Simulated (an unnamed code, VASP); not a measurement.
**One calculation of TaN, two programs**

The input INCAR:

```
  PREC = Accurate
  ENCUT = 600
  EDIFF = 1E-6
  ISMEAR = -1
  SIGMA = 0.15
  LREAL = F
  LASPH = T
  NELM = 60
  ALGO = Normal
  ISIF = 3
  LWAVE = F
  LCHARG = F
  GGA = PS
  IBRION = 2
  NSW = 80
  EDIFFG = -0.001
```

KPOINTS

```
Automatic mesh
0
Gamma
  18 18 14
```

POSCAR

```
TaN
1.0
    2.9239890448      0.0000000000      0.0000000000
   -1.4619945224      2.5322487932      0.0000000000
    0.0000000000      0.0000000000      2.8707276426
Ta N
1 1
Direct
    0.3333333333      0.6666666667      0.5000000000
    0.0000000000      0.0000000000      0.0000000000
```

Input for the unnamed code:

```yaml
crystal:
  lattice:
    - [2.9239890448, 0.0, 0.0]
    - [-1.4619945224, 2.5322487932, 0.0]
    - [0.0, 0.0, 2.8707276426]
  atoms:
    - { symbol: Ta, position: [0.3333333333, 0.6666666667, 0.5] }
    - { symbol: "N", position: [0.0, 0.0, 0.0] }
basis:
  ecutwfc: 420
kpoints:
  mp_grid: { grid: [18, 18, 14] }
hamiltonian:
  xc: pbesol
scf:
  occupations: { method: fermi_dirac, width: 0.15 }
output:
  forces: true
  stress: true
  eigenvalues: true
  write_density: true
  write_potential: true
  elf: true
  volumetric_format: npy
relax:
  adjacent_minimum: "off"
  f_tol: 0.001
  max_steps: 60
  cell: { stress_tol: 0.01 }
```

Alike in both runs: task relaxation of cell and atoms; functional PBEsol; k mesh 18 × 18 × 14; occupations fermi-dirac, width 0.15 eV; no spin polarisation.

|  | VASP | unnamed code |
| --- | --- | --- |
| version | VASP 6.6.1 | unnamed code |
| potentials or method | VASP PAW PBE potentials, release 64 (Ta_pv, N) | scalar-relativistic, plane waves, PAW |
| plane-wave cutoff (eV) | 600 | 420 |
| valence electrons in the cell | 16 | 18 |

```csv
,VASP,unnamed code,unnamed code less VASP
"gap on the k mesh at the Fermi level, each at its own relaxed structure (eV)",none,none,-
relaxed volume (Å³/atom),10.65,10.63,-0.021
relaxed length of the cell vector where the two differ most in proportion (Å),2.872,2.870,-0.0022
```

VASP's potentials were made for PBE, not for PBEsol. A gap of «none» marks a metal or a gap that the smearing closes. VASP's potentials hold 16 valence electrons a cell and the unnamed code's 18, so a difference there can come from the potentials and not from the codes.

Spin-orbit coupling is off throughout.

Run times:

|  | unnamed code | VASP |
| --- | --- | --- |
| wall time | 46 s | not given |
| run on | 1 thread | 1 core |
| processor | Arm Neoverse V1 | Intel Xeon 8259CL |
| launch command | `dft run input.yaml --threads 1 --pin off --max-ram 3072MiB --backend cpu --events-out ev --progress --plain --runs-dir out` | `mpirun -np 1 vasp_std > vasp.out` |

Each run was timed once on a host shared with other jobs, which can slow it. The unnamed code's time covers its whole relaxation, of 4 steps. The unnamed code was a development build. These times show the scale of the cost.
